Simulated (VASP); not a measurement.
Input of a VASP 6.6.1 run:

INCAR

```
  ALGO = Normal
  EDIFF = 1E-7
  EDIFFG = -0.01
  ENCUT = 600
  GGA = PE
  IBRION = 2
  ISIF = 3
  ISMEAR = 0
  LASPH = T
  LCHARG = F
  LREAL = F
  LWAVE = F
  NELM = 80
  NSW = 100
  PREC = Accurate
  SIGMA = 0.1
```

KPOINTS

```
k-points
0
Gamma
  18 18 16
```

Contents of POSCAR:

```
BiN
1.0
    3.4936461920      0.0000000000      0.0000000000
   -1.7468230960      3.0255863541      0.0000000000
    0.0000000000      0.0000000000      3.2745571471
Bi N
1 1
Direct
    0.0000000000      0.0000000000      0.5000000000
    0.6666666667      0.3333333333      0.0000000000
```

Potentials or basis: VASP PAW PBE potentials, release 64 (Bi_d, N).

Launch:

```bash
$ cat potpaw_PBE.64/Bi_d/POTCAR potpaw_PBE.64/N/POTCAR > POTCAR
$ mpirun -np 1 vasp_std > vasp.out
```

Question: Predict the band gap on the k mesh.

Answer: Zero (bands 10 and 11 overlap by 2.53 eV).

Question: Predict the relaxed volume.

Answer: 17.22 Å³/atom.

Question: What does it give for the relaxed cell?

Answer: a = 3.489 Å, b = 3.489 Å, c = 3.267 Å, α = 90.00°, β = 90.00°, γ = 120.00°.

Final structure:
```yaml
crystal:
  lattice:
    - [3.48913, 0.00000, 0.00000]
    - [-1.74457, 3.02168, 0.00000]
    - [0.00000, 0.00000, 3.26723]
  atoms:
    - { symbol: Bi, position: [0.00000, 0.00000, 0.50000] }
    - { symbol: N, position: [0.66667, 0.33333, 0.00000] }
```

Caveat: spin-orbit coupling is left out, which moves the levels of the heavy elements.

Time and hardware: the PBE cell relaxation behind this (2 atoms in its input) took 2.8 min of wall time on one MPI rank of Intel Xeon 6975P-C (Granite Rapids). The host was shared, so the time is rough.
